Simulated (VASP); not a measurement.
Ag, 1 atom in the cell. Symmetry: P6/mmm, No. 191, hexagonal system. Conventional cell: a = 2.410 Å, b = 2.410 Å, c = 2.318 Å, α = 90.00°, β = 90.00°, γ = 120.00°. Within 3.1 Å of Ag (site symmetry 6/mmm) lie 8 Ag at 2.32 to 2.41 Å. This isn't the form of Ag at room conditions, which is fcc.

- Program: VASP 6.6.1
- Task: single point
- Functional: LDA
- Potentials or basis: VASP PAW LDA potentials, release 64 (Ag)
- Cutoff: 500 eV
- k mesh: 18 × 18 × 17
- Occupations: fermi-dirac, width 0.08 eV
- Spin: no spin polarisation
- Dipole correction: no
- Further INCAR settings: ALGO = Normal; EDIFF = 1e-06; NBANDS = 12

Potentials or basis: VASP PAW LDA potentials, release 64 (Ag).

Run with:

```console
$ cat potpaw_LDA.64/Ag/POTCAR > POTCAR
$ mpirun -np 1 vasp_std > vasp.out
```

Hardware: 1 thread of Intel Xeon 8481C, on a shared host.

Q: Estimate the wall time of this run.

A: It took 22 s on 1 thread of Intel Xeon 8481C, on a shared host, peak memory 0.15 GiB. Counts: scf iterations 11, k points 333.
